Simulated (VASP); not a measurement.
# Bi2Te5: single point with PBE

Crystal: Bi2Te5.

```
CELL_PARAMETERS angstrom
0.00000 5.50729 5.50729
5.50729 0.00000 5.50729
5.50729 5.50729 0.00000
ATOMIC_POSITIONS crystal
Bi 0.25000 0.25000 0.25000
Bi 0.50000 0.50000 0.50000
Te 0.00000 0.00000 0.00000
Te 0.65159 0.65159 0.65159
Te 0.65159 0.65159 0.04523
Te 0.65159 0.04523 0.65159
Te 0.04523 0.65159 0.65159
```

The cell was generated, and may not be a known phase.

* Program: VASP 6.6.1
* Task: single point
* Functional: PBE
* Potentials or basis: VASP PAW PBE potentials, release 64 (Bi_d, Te)
* Cutoff: 500 eV
* k mesh: 3 × 3 × 3
* Occupations: gaussian, width 0.2 eV
* Spin: no spin polarisation
* Dipole correction: no
* Further INCAR settings: ALGO = Normal; EDIFF = 1e-06; NBANDS = 39

The pressure is 0.0 GPa and the largest force is 0.005 eV/Å. The band gap on the k mesh is zero (bands 30 and 31 overlap by 0.28 eV).

Forces on the atoms (eV/Å):
```
Bi   0.000  0.000  0.000
Bi   0.000  0.000  0.000
Te   0.000  0.000  0.000
Te   0.003  0.003  0.003
Te  -0.003 -0.003  0.003
Te  -0.003  0.003 -0.003
Te   0.003 -0.003 -0.003
```

Levels at points of the mesh, in eV from the Fermi level:
| k point | band 26 | band 27 | band 28 | band 29 | band 30 | band 31 | band 32 | band 33 |
| --- | --- | --- | --- | --- | --- | --- | --- | --- |
| (0.00, 0.00, 0.00) | -0.86 | -0.48 | -0.48 | -0.48 | 0.31 | 0.31 | 0.31 | 0.48 |

Run time: 65 s on 1 thread of Intel Xeon 8481C, with other jobs on the host, peak memory 0.49 GiB.

Caveat: spin-orbit coupling is left out, which moves the levels of the heavy elements.
